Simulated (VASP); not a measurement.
# Nd2BeCl (P4/mmm) in VASP: notebook

Nd2BeCl is run at these levels: PBE; tasks: relaxation of cell and atoms, single point.

Program: VASP 6.6.1. These are calculated values, not measurements. Logs are shortened: lines on timing, memory, paths and dates and some standing lists are left out, and cuts for length are marked.

## Step 1: The cell of the first run

It takes space group P4/mmm (No. 123, tetragonal). The conventional cell has a = 4.260 Å, b = 4.260 Å, c = 5.646 Å, α = 90.00°, β = 90.00°, γ = 90.00°. Within 3.5 Å of Nd (site symmetry 4mm) lie 2 Nd at 2.47 to 3.18 Å and 4 Be at 3.25 Å and 4 Cl at 3.41 Å. Within 3.7 Å of Be (site symmetry 4/mmm) lie 2 Cl at 2.82 Å and 8 Nd at 3.25 Å. Within 3.7 Å of Cl (site symmetry 4/mmm) lie 2 Be at 2.82 Å and 8 Nd at 3.41 Å.

The cell was generated, and may not be a known phase.

## Step 2: Relaxation of cell and atoms, PBE

The input, INCAR:

```
SYSTEM = Nd2BeCl
ALGO = Normal ; EDIFF = 1E-7
EDIFFG = -0.08 ; ENCUT = 600
GGA = PE ; GGA_COMPAT = .FALSE.
IBRION = 2 ; ISIF = 3
ISMEAR = 0 ; LASPH = .TRUE.
LCHARG = .FALSE. ; LMAXMIX = 6
LREAL = .FALSE. ; LWAVE = .FALSE.
NELM = 200 ; NELMIN = 4
NSW = 36 ; PREC = Accurate
SIGMA = 0.2
```

The input, KPOINTS:

```
k-points
0
G
  5 5 4
  0 0 0
```

The input, POSCAR:

```
Nd2BeCl
1.0
    4.2600111500      0.0000000000      0.0000000000
    0.0000000000      4.2600111500      0.0000000000
    0.0000000000      0.0000000000      5.6461190500
Nd Be Cl
2 1 1
Direct
    0.0000000000      0.0000000000      0.2183261300
    0.0000000000      0.0000000000      0.7816738700
    0.5000000000      0.5000000000      0.0000000000
    0.5000000000      0.5000000000      0.5000000000
```

Potentials or basis: VASP PAW PBE potentials, release 64 (Nd_3, Be, Cl), 4f in core.

Command:

```
$ cat potpaw_PBE.64/Nd_3/POTCAR potpaw_PBE.64/Be/POTCAR potpaw_PBE.64/Cl/POTCAR > POTCAR
$ mpirun -np 1 vasp_std > vasp.out
```

OUTCAR:

```text
SYSTEM = Nd2BeCl
   EDIFF = 1E-7
   EDIFFG = -0.08
   ENCUT = 600
   GGA = PE
   IBRION = 2
   ISIF = 3
   ISMEAR = 0
   LASPH = .TRUE.
   LREAL = .FALSE.
   NELM = 200
   NELMIN = 4
   NSW = 36
   PREC = Accurate

 ion  position               nearest neighbor table
   1  0.000  0.000  0.218-   2 2.47   2 3.18
   2  0.000  0.000  0.782-   1 2.47   1 3.18
   3  0.500  0.500  0.000-
   4  0.500  0.500  0.500-

  LATTYP: Found a simple tetragonal cell.
 ALAT       =     4.2600111500
 C/A-ratio  =     1.3253765897

  Lattice vectors:

 A1 = (   4.2600111500,   0.0000000000,   0.0000000000)
 A2 = (   0.0000000000,   4.2600111500,   0.0000000000)
 A3 = (   0.0000000000,   0.0000000000,   5.6461190500)

Analysis of symmetry for initial positions (statically):
=====================================================================
 Subroutine PRICEL returns:
 Original cell was already a primitive cell.

 Routine SETGRP: Setting up the symmetry group for a
 simple tetragonal supercell.

 Subroutine GETGRP returns: Found 16 space group operations
 (whereof 16 operations were pure point group operations)
 out of a pool of 16 trial point group operations.

The static configuration has the point symmetry D_4h.

Analysis of symmetry for dynamics (positions and initial velocities):
=====================================================================
 Subroutine PRICEL returns:
 Original cell was already a primitive cell.

 Routine SETGRP: Setting up the symmetry group for a
 simple tetragonal supercell.

 Subroutine GETGRP returns: Found 16 space group operations
 (whereof 16 operations were pure point group operations)
 out of a pool of 16 trial point group operations.

The dynamic configuration has the point symmetry D_4h.

 Subroutine INISYM returns: Found 16 space group operations
 (whereof 16 operations are pure point group operations),
 and found     1 'primitive' translations

----------------------------------------------------------------------------------------

                                     Primitive cell

  volume of cell :     102.4640

  direct lattice vectors                    reciprocal lattice vectors
     4.260011150  0.000000000  0.000000000     0.234741170  0.000000000  0.000000000
     0.000000000  4.260011150  0.000000000     0.000000000  0.234741170  0.000000000
     0.000000000  0.000000000  5.646119050     0.000000000  0.000000000  0.177112808

  length of vectors
     4.260011150  4.260011150  5.646119050     0.234741170  0.234741170  0.177112808

  position of ions in fractional coordinates (direct lattice)
     0.000000000  0.000000000  0.218326130
     0.000000000  0.000000000  0.781673870
     0.500000000  0.500000000  0.000000000
     0.500000000  0.500000000  0.500000000

  ion indices of the primitive-cell ions
   primitive index   ion index
                 1           1
                 2           2
                 3           3
                 4           4

----------------------------------------------------------------------------------------

 KPOINTS: k-points

Automatic generation of k-mesh.
 Grid dimensions read from file:
 generate k-points for:    5    5    4

 Generating k-lattice:

  Cartesian coordinates                     Fractional coordinates (reciprocal lattice)
     0.046948234  0.000000000  0.000000000     0.200000000  0.000000000  0.000000000
     0.000000000  0.046948234  0.000000000     0.000000000  0.200000000  0.000000000
     0.000000000  0.000000000  0.044278202     0.000000000  0.000000000  0.250000000

  Length of vectors
     0.046948234  0.046948234  0.044278202

  Shift w.r.t. Gamma in fractional coordinates (k-lattice)
     0.000000000  0.000000000  0.000000000

 Subroutine IBZKPT returns following result:
 ===========================================

 Found     18 irreducible k-points:

 Following reciprocal coordinates:
            Coordinates               Weight
  0.000000  0.000000  0.000000      1.000000
  0.200000  0.000000  0.000000      4.000000
  0.400000  0.000000  0.000000      4.000000
  0.200000  0.200000  0.000000      4.000000
  0.400000  0.200000  0.000000      8.000000
  0.400000  0.400000  0.000000      4.000000
[... 10 lines left out ...]
  0.400000  0.200000  0.500000      8.000000
  0.400000  0.400000  0.500000      4.000000
   k-points           NKPTS =     18   k-points in BZ     NKDIM =     18   number of bands    NBANDS=     19
   number of dos      NEDOS =    301   number of ions     NIONS =      4
   total plane-waves  NPLWV =  62208
   dimension x,y,z NGX =    36 NGY =   36 NGZ =   48
   dimension x,y,z NGXF=    72 NGYF=   72 NGZF=   96
   ions per type =               2   1   1
   NGX,Y,Z   is equivalent  to a cutoff of  14.05, 14.05, 14.13 a.u.
   NGXF,Y,Z  is equivalent  to a cutoff of  28.10, 28.10, 28.27 a.u.
 SYSTEM =  Nd2BeCl
   PREC   = accura    normal or accurate (medium, high low for compatibility)
   ISTART =      0    job   : 0-new  1-cont  2-samecut
   ICHARG =      2    charge: 1-file 2-atom 10-const
   ISPIN  =      1    spin polarized calculation?
   LNONCOLLINEAR =      F non collinear calculations
   LSORBIT =      F    spin-orbit coupling
   LASPH  =      T    aspherical Exc in radial PAW
   ENCUT  =  600.0 eV  44.10 Ry    6.64 a.u.   8.51  8.51 11.28*2*pi/ulx,y,z
   NELM   =    200;   NELMIN=  4; NELMDL= -5     # of ELM steps
   EDIFF  = 0.1E-06   stopping-criterion for ELM
   LREAL  =      F    real-space projection
   EDIFFG = -.8E-01   stopping-criterion for IOM
   NSW    =     36    number of steps for IOM
   IBRION =      2    ionic relax: 0-MD 1-quasi-New 2-CG
   NFREE  =      1    steps in history (QN), initial steepest desc. (CG)
   ISIF   =      3    stress and relaxation
   ISYM   =      2    0-nonsym 1-usesym 2-fastsym
   POTIM  = 0.5000    time-step for ionic-motion
   TEBEG  =    0.0;   TEEND  =   0.0 temperature during run
   PSTRESS=    0.0 pullay stress
   NELECT =      31.0000    total number of electrons
   NUPDOWN=      -1.0000    fix difference up-down
   EMIN   =  10.00;   EMAX   =-10.00  energy-range for DOS
   EFERMI =   0.00;   METHOD = LEGACY
   ISMEAR =     0;   SIGMA  =   0.20  broadening in eV -4-tet -1-fermi 0-gaus
   EFERMI_NEDOS =   21; number of points for ismear=-14 and -15
   IALGO  =     38    algorithm
   IMIX   =      4    mixing-type and parameters
     AMIX     =   0.40;   BMIX     =  1.00
     AMIX_MAG =   1.60;   BMIX_MAG =  1.00
  volume/ion in A,a.u.               =      25.62       172.87
  Fermi-wavevector in a.u.,A,eV,Ry     =   1.099018  2.076843 16.433675  1.207841
  Thomas-Fermi vector in A             =   2.235406
   LORBIT       =      0    0 simple, 1 ext, 2 COOP (PROOUT), +10 PAW based schemes
   GGA     = PE    functional components
   LHFCALC =     F    Hartree Fock is set to
   AEXX    =    0.0000 exact exchange contribution
   IVDW    =     0    specifies the selected vdW correction
   LEPSILON=     F    determine dielectric tensor
   LRPA    =     F    only Hartree local field effects (RPA)
 conjugate gradient relaxation of ions
 non-spin polarized calculation
 Gauss-broadening in eV      SIGMA  =   0.20
  energy-cutoff  :      600.00
  volume of cell :      102.46
 maximum number of plane-waves:      3437
 NGX is ok and might be reduce to    36
   NGX = 17   NGY = 17   NGZ = 23

--------------------------------------- Ionic step        1  -------------------------------------------

 number of electron      31.0000002 magnetization

 Free energy of the ion-electron system (eV)
  ---------------------------------------------------
  ext. energy  EPLUGINS =         0.00000000
  ---------------------------------------------------
  free energy    TOTEN  =       -14.17788452 eV

  energy without entropy =      -14.11815002  energy(sigma->0) =      -14.14801727

------------------------ aborting loop because EDIFF is reached ----------------------------------------

  FORCE on cell =-STRESS in cart. coord.  units (eV):
  Direction    XX          YY          ZZ          XY          YZ          ZX
  --------------------------------------------------------------------------------------
  -------------------------------------------------------------------------------------
  Total       -5.1633130     -5.1633130     13.8111626      0.0000000     -0.0000000      0.0000000
  in kB      -80.7360557    -80.7360557    215.9580098      0.0000000     -0.0000000      0.0000000
  external PRESSURE =      18.1619662 kB  Pullay stress =       0.0000000 kB
[... 95 lines left out ...]
  FREE ENERGIE OF THE ION-ELECTRON SYSTEM (eV)
  ---------------------------------------------------
  free  energy   TOTEN  =       -15.7106238278 eV

  energy  without entropy=      -15.6260419280  energy(sigma->0) =      -15.66833288

 E-fermi :   4.2300     XC(G=0):  -9.5008

 val. band max:        4.2015839733   @ k =   0.4000   0.2000   0.5000
 cond. band min:       4.2381676014   @ k =   0.4000   0.2000   0.2500
 fundamental gap:      0.0365836281
 Fermi energy:         4.2300033446

 k-point     1 :       0.0000    0.0000    0.0000
  band No.  band energies     occupation
      1     -34.3086      2.00000
      2     -34.1480      2.00000
      3     -16.1729      2.00000
      4     -15.3711      2.00000
      5     -15.3711      2.00000
      6     -15.1845      2.00000
[... 373 lines left out ...]
      6     -15.4485      2.00000
[... 11 lines left out ...]
     18       5.9260      0.00000
     19       6.3705      0.00000

 E-fermi :   4.9793     XC(G=0): -10.0597

 val. band max:        4.9142557020   @ k =   0.4000   0.2000   0.0000
 cond. band min:       5.0204147719   @ k =   0.4000   0.0000   0.2500
 fundamental gap:      0.1061590698
 Fermi energy:         4.9792766518

 k-point     1 :       0.0000    0.0000    0.0000
  band No.  band energies     occupation
      1     -33.2223      2.00000
      2     -33.2000      2.00000
      3     -14.9390      2.00000
      4     -14.3245      2.00000
      5     -13.8131      2.00000
      6     -13.8131      2.00000
[... 373 lines left out ...]
      6     -14.6634      2.00000
[... 11 lines left out ...]
     18       6.5146      0.00000
     19       7.3861      0.00000

[... ionic steps 4 to 12 ...]

--------------------------------------- Ionic step       13  -------------------------------------------

 number of electron      31.0000000 magnetization

------------------------ aborting loop because EDIFF is reached ----------------------------------------
[... 71 lines left out ...]
--------------------------------------- Ionic step       15  -------------------------------------------

 number of electron      30.9999998 magnetization

 Free energy of the ion-electron system (eV)
  ---------------------------------------------------
  ext. energy  EPLUGINS =         0.00000000
  ---------------------------------------------------
  free energy    TOTEN  =       -17.24286624 eV

  energy without entropy =      -17.19580262  energy(sigma->0) =      -17.21933443

 E-fermi :   4.7449     XC(G=0):  -9.9334

 val. band max:        4.6575714075   @ k =   0.2000   0.2000   0.0000
 cond. band min:       4.7569356159   @ k =   0.4000   0.0000   0.0000
 fundamental gap:      0.0993642085
 Fermi energy:         4.7449179007

 k-point     1 :       0.0000    0.0000    0.0000
  band No.  band energies     occupation
      1     -33.4443      2.00000
      2     -33.4090      2.00000
      3     -15.1185      2.00000
      4     -14.4951      2.00000
      5     -14.0861      2.00000
      6     -14.0861      2.00000
[... 416 lines left out ...]
  FREE ENERGIE OF THE ION-ELECTRON SYSTEM (eV)
  ---------------------------------------------------
  free  energy   TOTEN  =       -17.2428662387 eV

  energy  without entropy=      -17.1958026169  energy(sigma->0) =      -17.21933443

 reached required accuracy - stopping structural energy minimisation
```

It took 13 min on 1 thread of AMD EPYC 7R43 (Zen 3), shared host; peak memory 0.23 GiB.

Results:

```
Free energy                           : -17.2429 eV
Relaxed volume                        : 23.42 Å³/atom
Relaxed cell                          : a = 3.435 Å, b = 3.435 Å, c = 7.939 Å, α = 90.00°, β = 90.00°, γ = 90.00°
Space group after relaxing (to 0.1 Å) : P4/mmm (No. 123)
Energy gained by relaxing             : 766.2 meV/atom
Ionic steps                           : 15
Pressure after relaxing               : 0.1 GPa
Largest force after relaxing          : 0.011 eV/Å
Band gap on the k mesh                : zero (an odd number of electrons rules out a gap without spin polarisation)
```

Forces in eV/Å, atoms in the order of the input:
```
Nd   0.000  0.000 -0.011
Nd   0.000  0.000  0.011
Be   0.000  0.000  0.000
Cl   0.000  0.000  0.000
```

Stress tensor (GPa, compression positive):
```
0.02 0.00 0.00
0.00 0.02 0.00
0.00 0.00 0.27
```

Step by step:
```tsv
step	energy change (eV)	largest force (eV/Å)	pressure (GPa)	volume (Å³)
1	0.0000	4.6966	1.82	102.46
2	-1.5405	2.1219	-3.90	105.11
3	-1.5327	1.7807	-3.34	104.87
4	-1.5403	2.0337	-3.76	105.05
5	-2.3588	1.1654	-1.79	96.35
6	-2.8079	0.6406	3.36	86.78
7	-2.7820	0.3904	7.27	82.40
8	-2.8218	0.5095	5.22	84.50
9	-3.0181	0.3815	0.56	91.74
10	-3.0182	0.3852	0.71	91.45
11	-3.0473	0.3075	-0.05	93.03
12	-3.0534	0.2281	-0.54	94.18
13	-3.0613	0.0524	0.19	93.28
14	-3.0613	0.0305	0.28	93.17
15	-3.0650	0.0112	0.10	93.69
```

Final structure:
```
CELL_PARAMETERS angstrom
3.43520 0.00000 0.00000
0.00000 3.43520 0.00000
0.00000 0.00000 7.93902
ATOMIC_POSITIONS crystal
Nd 0.00000 0.00000 0.22182
Nd 0.00000 0.00000 0.77818
Be 0.50000 0.50000 0.00000
Cl 0.50000 0.50000 0.50000
```

Levels at points of the mesh, in eV from the Fermi level:
```csv
k point,band 12,band 13,band 14,band 15,band 16,band 17,band 18,band 19
"(0.00, 0.00, 0.00)",-4.72,-4.48,-1.43,-1.02,-0.98,-0.45,2.10,2.10
"(0.00, 0.00, 0.50)",-4.71,-3.74,-2.47,-0.82,-0.65,-0.20,1.20,1.89
```

Caveat: a cell axis changed by over 15 % at a fixed basis, so the end point is rough; spin-orbit coupling is left out, which moves the levels of the heavy elements; the 4f electrons are frozen in the core, so they carry no moment and show no levels; the run has no spin polarisation.

[end of part 1 of 2]

The gap in the log of VASP goes by the Fermi energy; the results here count the filled bands.